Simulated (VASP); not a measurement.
# InSb3 (Pm-3m) in VASP: notebook

Runs on InSb3. Level: r2SCAN. Tasks: single point, relaxation of cell and atoms.

Everything below comes from runs of VASP 6.6.1. Logs are shortened: lines on timing, memory, paths and dates and some standing lists are left out, and cuts for length are marked.

**1. The cell of the first run**

The structure is cubic, space group Pm-3m (No. 221). The conventional cell has a = 4.931 Å, b = 4.931 Å, c = 4.931 Å, α = 90.00°, β = 90.00°, γ = 90.00°. Within 3.3 Å of In (site symmetry m-3m) lie 6 Sb at 2.47 Å. Within 3.3 Å of Sb (site symmetry 4/mmm) lie 2 In at 2.47 Å.

**2. Single point, r2SCAN**

File POSCAR:

```
InSb3
1.0
    4.9308920656      0.0000000000      0.0000000000
    0.0000000000      4.9308920656      0.0000000000
    0.0000000000      0.0000000000      4.9308920656
In Sb
1 3
Direct
    0.0000000000      0.0000000000      0.0000000000
    0.5000000000      0.0000000000      0.0000000000
    0.0000000000      0.0000000000      0.5000000000
    0.0000000000      0.5000000000      0.0000000000
```

File INCAR.step1:

```
SYSTEM = InSb3
ALGO = Normal
EDIFF = 1E-5
ENCUT = 550
GGA = PE
GGA_COMPAT = .FALSE.
ISMEAR = -1
LASPH = .TRUE.
LCHARG = .FALSE.
LREAL = .FALSE.
LWAVE = .TRUE.
NBANDS = 22
NELM = 120
PREC = Accurate
SIGMA = 0.01
```

File INCAR.step2:

```
SYSTEM = InSb3
ALGO = Normal
EDIFF = 1E-6
ENCUT = 550
GGA_COMPAT = .FALSE.
ISIF = 2
ISMEAR = -1
ISTART = 1
LASPH = .TRUE.
LCHARG = .FALSE.
LMIXTAU = .TRUE.
LREAL = .FALSE.
LWAVE = .FALSE.
METAGGA = R2SCAN
NBANDS = 22
NELM = 120
PREC = Accurate
SIGMA = 0.01
```

File KPOINTS:

```
k-points
0
G
  3 3 3
  0 0 0
```

Potentials or basis: VASP PAW PBE potentials, release 64 (In_d, Sb).

Launch:

```
$ cat potpaw_PBE.64/In_d/POTCAR potpaw_PBE.64/Sb/POTCAR > POTCAR
$ cp INCAR.step1 INCAR
$ mpirun -np 1 vasp_std > vasp.out
$ cp INCAR.step2 INCAR
$ mpirun -np 1 vasp_std > vasp.out
```

OUTCAR:

```text
SYSTEM = InSb3
   EDIFF = 1E-6
   ENCUT = 550
   ISIF = 2
   ISMEAR = -1
   ISTART = 1
   LASPH = .TRUE.
   LREAL = .FALSE.
   METAGGA = R2SCAN
   NELM = 120
   PREC = Accurate

 ion  position               nearest neighbor table
   1  0.000  0.000  0.000-   2 2.47   3 2.47   4 2.47   3 2.47   4 2.47   2 2.47
   2  0.500  0.000  0.000-   1 2.47   1 2.47   4 3.49   3 3.49   4 3.49   3 3.49   3 3.49   4 3.49
                             3 3.49   4 3.49
   3  0.000  0.000  0.500-   1 2.47   1 2.47   4 3.49   2 3.49   2 3.49   4 3.49   4 3.49   4 3.49
                             2 3.49   2 3.49
   4  0.000  0.500  0.000-   1 2.47   1 2.47   3 3.49   3 3.49   2 3.49   2 3.49   3 3.49   3 3.49
                             2 3.49   2 3.49

  LATTYP: Found a simple cubic cell.
 ALAT       =     4.9308920656

  Lattice vectors:

 A1 = (   4.9308920656,   0.0000000000,   0.0000000000)
 A2 = (   0.0000000000,   4.9308920656,   0.0000000000)
 A3 = (   0.0000000000,   0.0000000000,   4.9308920656)

Analysis of symmetry for initial positions (statically):
=====================================================================
 Subroutine PRICEL returns:
 Original cell was already a primitive cell.

 Routine SETGRP: Setting up the symmetry group for a
 simple cubic supercell.

 Subroutine GETGRP returns: Found 48 space group operations
 (whereof 48 operations were pure point group operations)
 out of a pool of 48 trial point group operations.

The static configuration has the point symmetry O_h .

Analysis of symmetry for dynamics (positions and initial velocities):
=====================================================================
 Subroutine PRICEL returns:
 Original cell was already a primitive cell.

 Routine SETGRP: Setting up the symmetry group for a
 simple cubic supercell.

 Subroutine GETGRP returns: Found 48 space group operations
 (whereof 48 operations were pure point group operations)
 out of a pool of 48 trial point group operations.

The dynamic configuration has the point symmetry O_h .

 Subroutine INISYM returns: Found 48 space group operations
 (whereof 48 operations are pure point group operations),
 and found     1 'primitive' translations

----------------------------------------------------------------------------------------

                                     Primitive cell

  volume of cell :     119.8882

[... 70 lines left out ...]
   NELM   =    120;   NELMIN=  2; NELMDL=  0     # of ELM steps
   EDIFF  = 0.1E-05   stopping-criterion for ELM
   LREAL  =      F    real-space projection
   EDIFFG = 0.1E-04   stopping-criterion for IOM
   NSW    =      0    number of steps for IOM
   IBRION =     -1    ionic relax: 0-MD 1-quasi-New 2-CG
   NFREE  =      0    steps in history (QN), initial steepest desc. (CG)
   ISIF   =      2    stress and relaxation
   ISYM   =      2    0-nonsym 1-usesym 2-fastsym
   POTIM  = 0.5000    time-step for ionic-motion
   TEBEG  =    0.0;   TEEND  =   0.0 temperature during run
   PSTRESS=    0.0 pullay stress
   NELECT =      28.0000    total number of electrons
   NUPDOWN=      -1.0000    fix difference up-down
   EMIN   =  10.00;   EMAX   =-10.00  energy-range for DOS
   EFERMI =   0.00;   METHOD = LEGACY
   ISMEAR =    -1;   SIGMA  =   0.01  broadening in eV -4-tet -1-fermi 0-gaus
   EFERMI_NEDOS =   21; number of points for ismear=-14 and -15
   IALGO  =     38    algorithm
   IMIX   =      4    mixing-type and parameters
     AMIX     =   0.40;   BMIX     =  1.00
     AMIX_MAG =   1.60;   BMIX_MAG =  1.00
  volume/ion in A,a.u.               =      29.97       202.26
  Fermi-wavevector in a.u.,A,eV,Ry     =   1.008174  1.905172 13.829154  1.016414
  Thomas-Fermi vector in A             =   2.141024
   LORBIT       =      0    0 simple, 1 ext, 2 COOP (PROOUT), +10 PAW based schemes
   METAGGA = R2SCAN    functional components
   LHFCALC =     F    Hartree Fock is set to
   AEXX    =    0.0000 exact exchange contribution
   IVDW    =     0    specifies the selected vdW correction
   LEPSILON=     F    determine dielectric tensor
   LRPA    =     F    only Hartree local field effects (RPA)
 non-spin polarized calculation
  energy-cutoff  :      550.00
  volume of cell :      119.89
 maximum number of plane-waves:      3516
 NGX is ok and might be reduce to    40

 number of electron      28.0000000 magnetization

 Free energy of the ion-electron system (eV)
  ---------------------------------------------------
  ext. energy  EPLUGINS =         0.00000000
  ---------------------------------------------------
  free energy    TOTEN  =       -90.65248894 eV

  energy without entropy =      -90.64933931  energy(sigma->0) =      -90.65091413

 E-fermi :   6.0995     XC(G=0):  -9.7280

 val. band max:        6.0675355902   @ k =   0.3333   0.3333   0.0000
 cond. band min:       6.1342047837   @ k =   0.3333   0.3333   0.3333
 fundamental gap:      0.0666691936
 Fermi energy:         6.0995171240

 k-point     1 :       0.0000    0.0000    0.0000
  band No.  band energies     occupation
      1     -11.3790      2.00000
      2     -11.3790      2.00000
      3     -10.8204      2.00000
      4     -10.8204      2.00000
      5     -10.8204      2.00000
      6      -7.5253      2.00000
[... 89 lines left out ...]
     21      13.9437      0.00000
     22      13.9437      0.00000

------------------------ aborting loop because EDIFF is reached ----------------------------------------

  FORCE on cell =-STRESS in cart. coord.  units (eV):
  Direction    XX          YY          ZZ          XY          YZ          ZX
  --------------------------------------------------------------------------------------
  -------------------------------------------------------------------------------------
  Total       22.5483404     22.5483404     22.5483404      0.0000000      0.0000000     -0.0000000
  in kB      301.3343742    301.3343742    301.3343742      0.0000000      0.0000000     -0.0000000
  external PRESSURE =     301.3343742 kB  Pullay stress =       0.0000000 kB

 VOLUME and BASIS-vectors are now :
 -----------------------------------------------------------------------------
  energy-cutoff  :      550.00
  volume of cell :      119.89
      direct lattice vectors                 reciprocal lattice vectors
     4.930892066  0.000000000  0.000000000     0.202803060  0.000000000  0.000000000
     0.000000000  4.930892066  0.000000000     0.000000000  0.202803060  0.000000000
     0.000000000  0.000000000  4.930892066     0.000000000  0.000000000  0.202803060

 POSITION                                       TOTAL-FORCE (eV/Angst)
 -----------------------------------------------------------------------------------
      0.00000      0.00000      0.00000         0.000000      0.000000      0.000000
      2.46545      0.00000      0.00000         0.000000      0.000000      0.000000
      0.00000      0.00000      2.46545         0.000000      0.000000      0.000000
      0.00000      2.46545      0.00000         0.000000      0.000000      0.000000
 -----------------------------------------------------------------------------------
    total drift:                               -0.000000     -0.000000     -0.000000

  FREE ENERGIE OF THE ION-ELECTRON SYSTEM (eV)
  ---------------------------------------------------
  free  energy   TOTEN  =       -90.6524889435 eV

  energy  without entropy=      -90.6493393104  energy(sigma->0) =      -90.65091413
```

OSZICAR.step1:

```text
N       E                     dE             d eps       ncg     rms          rms(c)
DAV:   1     0.211370659536E+03    0.21137E+03   -0.11309E+04   176   0.121E+03
DAV:   2     0.125402257859E+02   -0.19883E+03   -0.19311E+03   194   0.299E+02
DAV:   3    -0.550848022944E+01   -0.18049E+02   -0.17455E+02   212   0.949E+01
DAV:   4    -0.620853088167E+01   -0.70005E+00   -0.69879E+00   206   0.207E+01
DAV:   5    -0.624280335318E+01   -0.34272E-01   -0.34268E-01   282   0.439E+00    0.967E+00
DAV:   6    -0.605137939032E+01    0.19142E+00   -0.27818E-01   236   0.105E+01    0.538E+00
DAV:   7    -0.599537313977E+01    0.56006E-01   -0.82145E-02   188   0.153E+00    0.141E+00
DAV:   8    -0.598114503112E+01    0.14228E-01   -0.18792E-02   254   0.203E+00    0.584E-01
DAV:   9    -0.598112851014E+01    0.16521E-04   -0.79773E-03   210   0.540E-01    0.325E-01
DAV:  10    -0.598263385138E+01   -0.15053E-02   -0.87768E-03   252   0.953E-01    0.274E-01
DAV:  11    -0.598066998058E+01    0.19639E-02   -0.31717E-03   228   0.648E-01    0.117E-01
DAV:  12    -0.598067148113E+01   -0.15006E-05   -0.20847E-04   234   0.820E-02    0.202E-02
DAV:  13    -0.598070571143E+01   -0.34230E-04   -0.51632E-05   164   0.643E-02    0.426E-02
DAV:  14    -0.598069066677E+01    0.15045E-04   -0.28054E-05   188   0.572E-02    0.131E-02
DAV:  15    -0.598069140989E+01   -0.74312E-06   -0.16378E-06   148   0.104E-02
   1 F= -.59806914E+01 E0= -.59751092E+01  d E =-.111644E-01
```

Wall time 78 s (1 thread of Intel Xeon 8481C, shared host); peak memory 0.26 GiB.

What came out:

```yaml
Free_energy: -90.6525 eV
Pressure: 30.1 GPa
Band_gap_on_the_k_mesh: zero (bands 14 and 15 overlap by 0.86 eV)
```

Levels at points of the mesh, in eV from the Fermi level:
```csv
k point,band 10,band 11,band 12,band 13,band 14,band 15,band 16,band 17
"(0.00, 0.00, 0.00)",-5.69,-5.69,-0.86,0.79,0.79,0.79,1.56,1.56
```

Caveat: the k points lie up to 0.42 Å⁻¹ apart, too coarse for converged energies and pressures of a metal; the PAW data sets were made with another functional, which shifts forces and pressure a little; spin-orbit coupling is left out, which moves the levels of the heavy elements.

**3. Relaxation of cell and atoms, r2SCAN, target pressure 45 GPa, at which the enthalpy is minimised**

This run uses another cell than the first one, of 27.30 Å³/atom.

File POSCAR:

```
InSb3
1.0
    4.7800000000      0.0000000000      0.0000000000
    0.0000000000      4.7800000000      0.0000000000
    0.0000000000      0.0000000000      4.7800000000
In Sb
1 3
Direct
    0.0000000000      0.0000000000      0.0000000000
    0.0000000000      0.5000000000      0.5000000000
    0.5000000000      0.0000000000      0.5000000000
    0.5000000000      0.5000000000      0.0000000000
```

File INCAR.step1:

```
SYSTEM = InSb3
PREC = Accurate
ENCUT = 550
ISMEAR = -1
SIGMA = 0.01
LREAL = .False.
LASPH = .True.
NELM = 120
GGA = PE
ALGO = Normal
EDIFF = 1E-5
LWAVE = .True.
LCHARG = .False.
GGA_COMPAT = .False.
IBRION = 2
ISIF = 3
EDIFFG = -0.005
NELMIN = 4
NSW = 100
```

File INCAR.step2:

```
SYSTEM = InSb3
PREC = Accurate
ENCUT = 550
EDIFF = 1E-7
ISMEAR = -1
SIGMA = 0.01
LREAL = .False.
LASPH = .True.
NELM = 120
ALGO = Normal
ISIF = 3
LWAVE = .False.
LCHARG = .False.
METAGGA = R2SCAN
LMIXTAU = .True.
IBRION = 2
NSW = 80
EDIFFG = -0.02
PSTRESS = 450.0
ISTART = 1
GGA_COMPAT = .False.
NELMIN = 4
```

File KPOINTS:

```
Automatic mesh
0
Gamma
  3 3 3
  0 0 0
```

Potentials or basis: VASP PAW PBE potentials, release 64 (In_d, Sb).

Launch:

```
$ cat potpaw_PBE.64/In_d/POTCAR potpaw_PBE.64/Sb/POTCAR > POTCAR
$ cp INCAR.step1 INCAR
$ mpirun -np 1 vasp_std > vasp.out
$ cp INCAR.step2 INCAR
$ mpirun -np 1 vasp_std > vasp.out
```

Run time: 9.1 min. Hardware: 1 thread of Intel Xeon 8481C, shared host; peak memory 0.29 GiB.

It converged, with:

```
Free energy                                                : -95.5649 eV
Relaxed volume                                             : 19.15 Å³/atom
Relaxed cell                                               : a = 4.247 Å, b = 4.247 Å, c = 4.247 Å, α = 90.00°, β = 90.00°, γ = 90.00°
Space group after relaxing (to 0.1 Å)                      : Pm-3m (No. 221)
Energy change on relaxing (the run minimises the enthalpy) : +787.9 meV/atom
Ionic steps                                                : 7
Pressure after relaxing                                    : 44.9 GPa
Band gap on the k mesh                                     : zero (bands 14 and 15 overlap by 3.01 eV)
```

The path:
```
step  energy change (eV)  largest force (eV/Å)  pressure (GPa)  volume (Å³)
   1              0.0000                0.0000           -0.49       109.22
   2            146.5825                0.0000         2130.51        26.79
   3              0.1424                0.0000            5.73        99.51
   4              0.5170                0.0000           12.48        92.75
   5              4.2507                0.0000           57.03        73.13
   6              2.9629                0.0000           42.78        77.29
   7              3.1514                0.0000           44.90        76.60
```

Final structure:
```xyz
4
Lattice="4.2470 0.0000 0.0000 0.0000 4.2470 0.0000 0.0000 0.0000 4.2470" Properties=species:S:1:pos:R:3 pbc="T T T"
In    0.0000    0.0000    0.0000
Sb    0.0000    2.1235    2.1235
Sb    2.1235    0.0000    2.1235
Sb    2.1235    2.1235    0.0000
```

Levels at points of the mesh, in eV from the Fermi level:
```tsv
k point	band 9	band 10	band 11	band 12	band 13	band 14	band 15	band 16	band 17	band 18
(0.00, 0.00, 0.00)	-6.14	-6.14	-6.14	-3.13	1.25	1.25	1.25	2.87	2.87	2.87
```

Caveat: the k points lie up to 0.49 Å⁻¹ apart in the final cell, too coarse for converged energies and pressures of a metal; the cell is relaxed towards a set pressure, so the run minimises the enthalpy, not the energy; the volume moved by over 15 % at a fixed basis, so the end points are rough; the PAW data sets were made with another functional, which shifts forces and pressure a little; spin-orbit coupling is left out, which moves the levels of the heavy elements.

The gap in the log of VASP goes by the Fermi energy; the results here count the filled bands.